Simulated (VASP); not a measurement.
# HfSi (wurtzite type) (P6_3mc) in VASP: relaxation of cell and atoms with PBEsol

Aim: the relaxation of cell and atoms of HfSi (wurtzite type) with PBEsol.

All numbers are computed with VASP 6.6.1; they aren't measurements. Logs are shortened: lines on timing, memory, paths and dates and some standing lists are left out, and cuts for length are marked.

## Step 1: The cell of the first run

Symmetry: P6_3mc, No. 186, hexagonal system. Conventional cell: a = 3.185 Å, b = 3.185 Å, c = 5.192 Å, α = 90.00°, β = 90.00°, γ = 120.00°. Hf (site symmetry 3m) has 4 Si at 1.95 Å within 2.6 Å. Within 2.6 Å of Si (site symmetry 3m) lie 4 Hf at 1.95 Å.

## Step 2: Relaxation of cell and atoms, PBEsol, target pressure 190 GPa, at which the enthalpy is minimised

The input, INCAR:

```
SYSTEM = HfSi
ALGO = Normal ; EDIFF = 1E-7
EDIFFG = -0.005 ; ENCUT = 500
GGA = PS ; GGA_COMPAT = .False.
IBRION = 2 ; ISIF = 3
ISMEAR = -1 ; LASPH = .True.
LCHARG = .False. ; LREAL = .False.
LWAVE = .False. ; NELM = 120
NELMIN = 4 ; NSW = 60
PREC = Accurate ; PSTRESS = 1900.0
SIGMA = 0.1
```

The input, KPOINTS:

```
k-points
0
Gamma
  10 10 6
  0 0 0
```

The input, POSCAR:

```
HfSi
1.0
    3.1854777306      0.0000000000      0.0000000000
   -1.5927388653      2.7587046379      0.0000000000
    0.0000000000      0.0000000000      5.1923287009
Hf Si
2 2
Direct
    0.3333333333      0.6666666667      0.0000000000
    0.6666666667      0.3333333333      0.5000000000
    0.3333333333      0.6666666667      0.3760000000
    0.6666666667      0.3333333333      0.8760000000
```

Potentials or basis: VASP PAW PBE potentials, release 64 (Hf_pv, Si).

Launch:

```console
> cat potpaw_PBE.64/Hf_pv/POTCAR potpaw_PBE.64/Si/POTCAR > POTCAR
> mpirun -np 1 vasp_std > vasp.out
```

OUTCAR:

```text
SYSTEM = HfSi
   EDIFF = 1E-7
   EDIFFG = -0.005
   ENCUT = 500
   GGA = PS
   IBRION = 2
   ISIF = 3
   ISMEAR = -1
   LASPH = .True.
   LREAL = .False.
   NELM = 120
   NELMIN = 4
   NSW = 60
   PREC = Accurate
   PSTRESS = 1900.0

 ion  position               nearest neighbor table
   1  0.333  0.667  0.000-   4 1.95   4 1.95   4 1.95   3 1.95   2 3.18   2 3.18   2 3.18   2 3.18
                             2 3.18   2 3.18   3 3.24
   2  0.667  0.333  0.500-   3 1.95   3 1.95   3 1.95   4 1.95   1 3.18   1 3.18   1 3.18   1 3.18
                             1 3.18   1 3.18   4 3.24
   3  0.333  0.667  0.376-   2 1.95   2 1.95   2 1.95   1 1.95   1 3.24
   4  0.667  0.333  0.876-   1 1.95   1 1.95   1 1.95   2 1.95   2 3.24

  LATTYP: Found a hexagonal cell.
 ALAT       =     3.1854777306
 C/A-ratio  =     1.6300000000

  Lattice vectors:

 A1 = (   3.1854777306,   0.0000000000,   0.0000000000)
 A2 = (  -1.5927388653,   2.7587046379,   0.0000000000)
 A3 = (   0.0000000000,   0.0000000000,   5.1923287009)

Analysis of symmetry for initial positions (statically):
=====================================================================
 Subroutine PRICEL returns:
 Original cell was already a primitive cell.

 Routine SETGRP: Setting up the symmetry group for a
 hexagonal supercell.

 Subroutine GETGRP returns: Found 12 space group operations
 (whereof  6 operations were pure point group operations)
 out of a pool of 24 trial point group operations.

The static configuration has the point symmetry C_3v.
 The point group associated with its full space group is C_6v.

Analysis of symmetry for dynamics (positions and initial velocities):
=====================================================================
 Subroutine PRICEL returns:
 Original cell was already a primitive cell.

 Routine SETGRP: Setting up the symmetry group for a
 hexagonal supercell.

 Subroutine GETGRP returns: Found 12 space group operations
 (whereof  6 operations were pure point group operations)
 out of a pool of 24 trial point group operations.

The dynamic configuration has the point symmetry C_3v.
 The point group associated with its full space group is C_6v.

 Subroutine INISYM returns: Found 12 space group operations
 (whereof  6 operations are pure point group operations),
 and found     1 'primitive' translations

----------------------------------------------------------------------------------------

                                     Primitive cell

  volume of cell :      45.6291

[... 104 lines left out ...]
   NUPDOWN=      -1.0000    fix difference up-down
   EMIN   =  10.00;   EMAX   =-10.00  energy-range for DOS
   EFERMI =   0.00;   METHOD = LEGACY
   ISMEAR =    -1;   SIGMA  =   0.10  broadening in eV -4-tet -1-fermi 0-gaus
   EFERMI_NEDOS =   21; number of points for ismear=-14 and -15
   IALGO  =     38    algorithm
   IMIX   =      4    mixing-type and parameters
     AMIX     =   0.40;   BMIX     =  1.00
     AMIX_MAG =   1.60;   BMIX_MAG =  1.00
  volume/ion in A,a.u.               =      11.41        76.98
  Fermi-wavevector in a.u.,A,eV,Ry     =   1.391170  2.628930 26.332088  1.935354
  Thomas-Fermi vector in A             =   2.515035
   LORBIT       =      0    0 simple, 1 ext, 2 COOP (PROOUT), +10 PAW based schemes
   GGA     = PS    functional components
   LHFCALC =     F    Hartree Fock is set to
   AEXX    =    0.0000 exact exchange contribution
   IVDW    =     0    specifies the selected vdW correction
   LEPSILON=     F    determine dielectric tensor
   LRPA    =     F    only Hartree local field effects (RPA)
 conjugate gradient relaxation of ions
 non-spin polarized calculation
  energy-cutoff  :      500.00
  volume of cell :       45.63
 maximum number of plane-waves:      1182
 NGX is ok and might be reduce to    24

--------------------------------------- Ionic step        1  -------------------------------------------

 number of electron      28.0000004 magnetization

 Free energy of the ion-electron system (eV)
  ---------------------------------------------------
  ext. energy  EPLUGINS =         0.00000000
  ---------------------------------------------------
  free energy    TOTEN  =        -6.27030493 eV

  energy without entropy =       -6.22473230  energy(sigma->0) =       -6.24751862

------------------------ aborting loop because EDIFF is reached ----------------------------------------

  FORCE on cell =-STRESS in cart. coord.  units (eV):
  Direction    XX          YY          ZZ          XY          YZ          ZX
  --------------------------------------------------------------------------------------
  -------------------------------------------------------------------------------------
  Total       69.0621293     69.0621293     64.3786278      0.0000000      0.0000000      0.0000000
  in kB     2424.9823967   2424.9823967   2260.5303485      0.0000000      0.0000000      0.0000000
  external PRESSURE =     470.1650473 kB  Pullay stress =    1900.0000000 kB
[... 103 lines left out ...]
  energy  without entropy=      -12.1687348111  energy(sigma->0) =      -12.19506265

  enthalpy is  TOTEN    =        47.3256215134 eV   P V=       59.5470120105

 E-fermi :  10.1346     XC(G=0): -13.0326

 val. band max:       10.1248589375   @ k =   0.3000   0.3000   0.3333
 cond. band min:      10.1538422938   @ k =   0.3000   0.2000   0.0000
 fundamental gap:      0.0289833564
 Fermi energy:        10.1345624634

 k-point     1 :       0.0000    0.0000    0.0000
  band No.  band energies     occupation
      1     -21.9195      2.00000
      2     -20.7322      2.00000
      3     -19.5725      2.00000
      4     -19.5725      2.00000
      5     -18.3603      2.00000
      6     -18.3603      2.00000
[... 493 lines left out ...]
     17      13.0083      0.00000
     18      14.9404      0.00000

 [... further k-points ...]

[... ionic steps 4 to 36 ...]

--------------------------------------- Ionic step       37  -------------------------------------------

 number of electron      28.0000005 magnetization

------------------------ aborting loop because EDIFF is reached ----------------------------------------
[... 75 lines left out ...]
--------------------------------------- Ionic step       39  -------------------------------------------

 number of electron      28.0000005 magnetization

 Free energy of the ion-electron system (eV)
  ---------------------------------------------------
  ext. energy  EPLUGINS =         0.00000000
  ---------------------------------------------------
  free energy    TOTEN  =       -16.67697024 eV

  energy without entropy =      -16.63914819  energy(sigma->0) =      -16.65805922

 E-fermi :   9.2876     XC(G=0): -12.9838

 val. band max:        9.2867957106   @ k =   0.3000   0.1000   0.0000
 cond. band min:       9.2885287119   @ k =   0.4000  -0.0000   0.1667
 fundamental gap:      0.0017330013
 Fermi energy:         9.2875746770

 k-point     1 :       0.0000    0.0000    0.0000
  band No.  band energies     occupation
      1     -20.1932      2.00000
      2     -19.9290      2.00000
      3     -19.9290      2.00000
      4     -19.4657      2.00000
      5     -19.4657      2.00000
      6     -18.8039      2.00000
[... 530 lines left out ...]
  energy  without entropy=      -16.6391481903  energy(sigma->0) =      -16.65805922

  enthalpy is  TOTEN    =        40.8867229471 eV   P V=       57.5636931897

 reached required accuracy - stopping structural energy minimisation
```

Run time: 9.5 min. Hardware: 1 thread of AMD EPYC 9R45 (Zen 5), shared host; peak memory 0.16 GiB.

What came out:

```yaml
Free_energy: -16.6770 eV
Relaxed_volume: 12.14 Å³/atom
Relaxed_cell: a = 3.580 Å, b = 3.580 Å, c = 4.372 Å, α = 90.00°, β = 90.00°, γ = 120.00°
Space_group_after_relaxing_to_0.1_Å: P6_3/mmc (No. 194)
Energy_change_on_relaxing_the_run_minimises_the_enthalpy: -2601.7 meV/atom
Ionic_steps: 39
Pressure_after_relaxing: 190.0 GPa
Band_gap_on_the_k_mesh: zero (bands 14 and 15 overlap by 1.35 eV)
```

Forces in eV/Å, atoms in the order of the input:
```
Hf   0.000  0.000 -0.002
Hf   0.000  0.000 -0.002
Si   0.000  0.000  0.002
Si   0.000  0.000  0.002
```

Step by step:
```tsv
step	energy change (eV)	largest force (eV/Å)	pressure (GPa)	volume (Å³)
1	0.0000	0.4875	237.02	45.63
2	-19.9081	1.5689	53.77	71.44
3	-5.9511	0.8116	178.69	50.21
4	-4.9862	0.7406	187.83	49.38
5	-5.5985	3.2038	185.30	49.51
6	-7.9413	9.9347	188.35	49.29
7	10.4316	4.7083	310.40	45.61
8	-5.4436	16.2669	200.16	49.08
9	-4.4839	17.5604	217.39	48.31
10	-4.4880	17.5473	217.38	48.31
11	-4.5000	17.5074	217.37	48.32
12	-4.5228	17.4257	217.35	48.33
13	-4.5638	17.2549	217.31	48.35
14	-4.6264	16.8818	217.28	48.39
15	-4.6672	16.0044	217.34	48.45
16	-4.6392	16.7062	217.30	48.41
17	-4.6705	16.6521	217.16	48.41
18	-4.7636	16.4907	216.75	48.42
19	-4.9476	16.1707	215.95	48.45
20	-5.3067	15.5421	214.37	48.49
21	-5.9900	14.3296	211.28	48.59
22	-7.2229	12.0766	205.35	48.78
23	-9.2047	8.2220	194.70	49.14
24	-11.5965	2.7682	178.10	49.81
25	-12.0929	1.2294	172.51	50.07
26	-12.1883	0.8644	171.11	50.14
27	-11.8664	0.7766	174.52	49.84
28	-10.8665	0.5018	185.15	48.94
29	-8.7034	0.1020	208.36	47.17
30	-10.3225	0.3564	190.95	48.47
31	-10.2833	0.3454	191.37	48.44
32	-10.3010	0.2694	191.16	48.45
33	-10.3520	0.0436	190.54	48.49
34	-10.3613	0.0012	190.42	48.50
35	-10.3865	0.0025	190.18	48.52
36	-10.4185	0.0042	189.87	48.55
37	-10.4102	0.0037	189.94	48.54
38	-10.4093	0.0037	189.96	48.54
39	-10.4067	0.0023	189.99	48.54
```

Final structure:
```
CELL_PARAMETERS angstrom
3.58046 0.00000 0.00000
-1.79023 3.10077 0.00000
0.00000 0.00000 4.37218
ATOMIC_POSITIONS crystal
Hf 0.33333 0.66667 0.93801
Hf 0.66667 0.33333 0.43801
Si 0.33333 0.66667 0.43799
Si 0.66667 0.33333 0.93799
```

Caveat: the cell is relaxed towards a set pressure, so the run minimises the enthalpy, not the energy; a cell axis changed by over 15 % at a fixed basis, so the end point is rough; the PAW data sets were made with another functional, which shifts forces and pressure a little; spin-orbit coupling is left out, which moves the levels of the heavy elements.
